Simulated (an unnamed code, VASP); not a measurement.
## One calculation of Pb, two programs

POSCAR

```
Pb
1.0
    2.6813915012     -4.5444613361      0.0000000000
    2.6813915012      4.5444613361      0.0000000000
    0.0000000000      0.0000000000      5.3699164181
Pb
4
Direct
    0.1525000000      0.8475000000      0.0785000000
    0.6525000000      0.3475000000      0.4215000000
    0.8475000000      0.1525000000      0.9215000000
    0.3475000000      0.6525000000      0.5785000000
```

Contents of INCAR.step1:

```
  PREC = Accurate
  ENCUT = 550
  ISMEAR = 0
  SIGMA = 0.1
  LREAL = F
  LASPH = T
  NELM = 120
  GGA = PE
  ALGO = Normal
  EDIFF = 1E-5
  LWAVE = T
  LCHARG = F
  GGA_COMPAT = F
  IBRION = 2
  ISIF = 3
  EDIFFG = -0.005
  NELMIN = 4
  NSW = 100
```

The input INCAR.step2:

```
  PREC = Accurate
  ENCUT = 550
  EDIFF = 1E-7
  ISMEAR = 0
  SIGMA = 0.1
  LREAL = F
  LASPH = T
  NELM = 120
  ALGO = Normal
  ISIF = 3
  LWAVE = F
  LCHARG = F
  METAGGA = R2SCAN
  LMIXTAU = T
  IBRION = 2
  NSW = 90
  EDIFFG = -0.04
  ISTART = 1
  GGA_COMPAT = F
  NELMIN = 4
```

KPOINTS

```
Automatic mesh
0
Gamma
  4 4 4
```

Input for the unnamed code:

```yaml
crystal:
  lattice:
    - [2.6813915012, -4.5444613361, 0.0]
    - [2.6813915012, 4.5444613361, 0.0]
    - [0.0, 0.0, 5.3699164181]
  atoms:
    - { symbol: Pb, position: [0.1525, 0.8475, 0.0785] }
    - { symbol: Pb, position: [0.6525, 0.3475, 0.4215] }
    - { symbol: Pb, position: [0.8475, 0.1525, 0.9215] }
    - { symbol: Pb, position: [0.3475, 0.6525, 0.5785] }
basis:
  ecutwfc: 500
kpoints:
  mp_grid: { grid: [4, 4, 4] }
hamiltonian:
  xc: r2scan
scf:
  occupations: { method: gaussian, width: 0.1 }
  lower_state_search: "off"
output:
  forces: true
  stress: true
  eigenvalues: true
relax:
  adjacent_minimum: "off"
  f_tol: 0.04
  max_steps: 70
  cell: { stress_tol: 0.4 }
```

Alike in both runs: task relaxation of cell and atoms; functional r2SCAN; k mesh 4 × 4 × 4; occupations gaussian, width 0.1 eV; no spin polarisation.

|  | VASP | unnamed code |
| --- | --- | --- |
| version | VASP 6.6.1 | unnamed code |
| potentials or method | VASP PAW PBE potentials, release 64 (Pb_d) | scalar-relativistic, plane waves, PAW |
| plane-wave cutoff (eV) | 550 | 500 |
| valence electrons in the cell | 56 | 56 |

|  | VASP | unnamed code | unnamed code less VASP |
| --- | --- | --- | --- |
| gap on the k mesh at the Fermi level, each at its own relaxed structure (eV) | none | none | - |
| relaxed volume (Å³/atom) | 36.35 | 36.40 | +0.053 |
| relaxed length of the cell vector where the two differ most in proportion (Å) | 5.431 | 5.485 | +0.0540 |

VASP's potentials were made for PBE, not for r2SCAN. A gap of «none» marks a metal or a gap that the smearing closes.

Spin-orbit coupling is off throughout.
